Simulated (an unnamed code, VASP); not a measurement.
Hf2Sc3N: VASP beside the unnamed code

```
Hf Sc N
1.0
     4.35832    0.00000    0.00000
     0.00000    4.35832    0.00000
     0.00000    0.00000    8.59754
Hf Sc N
2 3 1
Direct
  0.00000 0.00000 0.82466
  0.50000 0.50000 0.38483
  0.50000 0.00000 0.12302
  0.00000 0.50000 0.12302
  0.00000 0.00000 0.37849
  0.00000 0.00000 0.60678
```

Alike in both runs: functional PBE; k mesh 4 × 4 × 4; occupations gaussian, width 0.1 eV; no spin polarisation.

The unnamed code relaxed the structure, and its values are those at the end. VASP's run is a single point on that final structure, the one shown.

|  | VASP | unnamed code |
| --- | --- | --- |
| version | VASP 6.6.1 | unnamed code |
| potentials or method | VASP PAW PBE potentials, release 64 (Hf_pv, Sc_sv, N) | scalar-relativistic, plane waves, PAW |
| plane-wave cutoff (eV) | 520 | 420 |
| valence electrons in the cell | 58 | 90 |

VASP gave:

```
gap on the k mesh at the Fermi level (eV) : none
pressure (GPa)                            : 0.0
rms of the force components (eV/Å)        : 0.036
```

Estimate the unnamed code's values.

gap on the k mesh at the Fermi level (eV): none; pressure (GPa): 0.0; rms of the force components (eV/Å): 0.009.

A gap of «none» marks a metal or a gap that the smearing closes. With one functional, cell and mesh, what is left measures potentials, basis and numerics. VASP's potentials hold 58 valence electrons a cell and the unnamed code's 90, so a difference there can come from the potentials and not from the codes.

The k mesh is coarse, so the values compare programs but aren't converged. Neither program's run includes spin-orbit coupling.

Run times:

- unnamed code: 9.3 min of wall time on 1 thread of an Arm Neoverse N1, started by `dft run input.yaml --threads 1 --pin off --max-ram 2560MiB --backend cpu --events-out ev --progress --plain --runs-dir out`.

Each run was timed once on a host shared with other jobs, which can slow it. The unnamed code's time covers its whole relaxation, of 20 steps. The unnamed code was a development build.
